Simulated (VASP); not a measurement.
A run of VASP 6.6.1 is set up as follows.

File POSCAR:

```
O
1.0
    0.0000000000      2.1419744576      2.1419744576
    2.1419744576      0.0000000000      2.1419744576
    2.1419744576      2.1419744576      0.0000000000
O
2
Direct
    0.0000000000      0.0000000000      0.0000000000
    0.2500000000      0.2500000000      0.2500000000
```

File INCAR.step1:

```
SYSTEM = O
  PREC = Accurate
  ENCUT = 520
  ISMEAR = -1
  SIGMA = 0.1
  LREAL = .FALSE.
  LASPH = .TRUE.
  NELM = 100
  NBANDS = 13
  GGA = PE
  ALGO = Normal
  EDIFF = 1E-4
  LWAVE = .TRUE.
  LCHARG = .FALSE.
```

Contents of INCAR.step2:

```
SYSTEM = O
  PREC = Accurate
  ENCUT = 520
  EDIFF = 1E-6
  ISMEAR = -1
  SIGMA = 0.1
  LREAL = .FALSE.
  LASPH = .TRUE.
  NELM = 100
  ALGO = Normal
  ISIF = 2
  LWAVE = .FALSE.
  LCHARG = .FALSE.
  METAGGA = R2SCAN
  LMIXTAU = .TRUE.
  NBANDS = 13
  ISTART = 1
```

The input KPOINTS:

```
Automatic mesh
0
G
  13 13 13
  0 0 0
```

Potentials or basis: VASP PAW PBE potentials, release 64 (O).

Command:

```sh
$ cat potpaw_PBE.64/O/POTCAR > POTCAR
$ cp INCAR.step1 INCAR
$ mpirun -np 1 vasp_std > vasp.out
$ cp INCAR.step2 INCAR
$ mpirun -np 1 vasp_std > vasp.out
```

Q: Estimate the band gap on the k mesh.

A: Zero (bands 6 and 7 overlap by 1.24 eV).

Q: Predict the pressure.

A: 6.9 GPa.

Caveat: the cell stands under pressure; the PAW data sets were made with another functional, which shifts forces and pressure a little.

Time and hardware: a run of the r2SCAN single point behind this (2 atoms in its input) took 24 s of wall time on one MPI rank of Intel Xeon 8481C. The host was shared with other jobs, which can slow a run.
